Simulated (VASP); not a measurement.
Input of a VASP 6.6.1 run:

File INCAR:

```
PREC     = Accurate       # precision mode
ENCUT    = 750            # plane-wave cutoff, eV
EDIFF    = 1E-6           # SCF threshold, eV
ISMEAR   = 0              # smearing method
SIGMA    = 0.02           # smearing width, eV
LREAL    = False          # projectors in reciprocal space
LASPH    = True           # aspherical terms in the spheres
NELM     = 120            # most SCF steps
ALGO     = Normal         # electronic algorithm
ISIF     = 2              # what is computed and relaxed
LWAVE    = False          # write WAVECAR
LCHARG   = True           # write CHGCAR
GGA      = PE             # functional
LELF     = True           # ELF
LVHAR    = True         
NBANDS   = 40             # bands
GGA_COMPAT= False
```

File KPOINTS:

```
regular mesh
0
Gamma
  4 4 4
```

Contents of POSCAR:

```
Li2SiS3
1.0
    5.8390113988     -3.4019983296      0.0000000000
    5.8390113988      3.4019983296      0.0000000000
    0.0000000000      0.0000000000      6.0156986263
Li Si S
4 2 6
Direct
    0.1806782666      0.4888024095      0.0101496763
    0.8193217334      0.5111975905      0.5101496763
    0.4888024095      0.1806782666      0.5101496763
    0.5111975905      0.8193217334      0.0101496763
    0.8358527765      0.1641472235      0.9962283445
    0.1641472235      0.8358527765      0.4962283445
    0.1553432214      0.5408243962      0.4099668471
    0.8446567786      0.4591756038      0.9099668471
    0.5408243962      0.1553432214      0.9099668471
    0.4591756038      0.8446567786      0.4099668471
    0.8603568507      0.1396431493      0.3683366136
    0.1396431493      0.8603568507      0.8683366136
```

Potentials or basis: VASP PAW PBE potentials, release 64 (Li_sv, Si, S).

The run is started by

```console
$ cat potpaw_PBE.64/Li_sv/POTCAR potpaw_PBE.64/Si/POTCAR potpaw_PBE.64/S/POTCAR > POTCAR
$ mpirun -np 1 vasp_std > vasp.out
```

**Question.** Estimate the largest force.

**Answer.** 0.034 eV/Å.

**Question.** What does it give for the band gap on the k mesh?

**Answer.** 3.19 eV (least direct gap 3.21 eV).

Forces on the atoms (eV/Å):
```
Li   0.000  0.000  0.001
Li   0.000  0.000  0.001
Li   0.000  0.000  0.001
Li   0.000  0.000  0.001
Si   0.000  0.010 -0.011
Si   0.000 -0.010 -0.011
S    0.030  0.016  0.007
S   -0.030 -0.016  0.007
S    0.030 -0.016  0.007
S   -0.030  0.016  0.007
S    0.000 -0.021 -0.005
S    0.000  0.021 -0.005
```

A k mesh can miss the band edges.

The PBE single point behind this (12 atoms in its input) took 11 min of wall time on one MPI rank of Intel Xeon 8481C. The host was shared, so the time is rough.
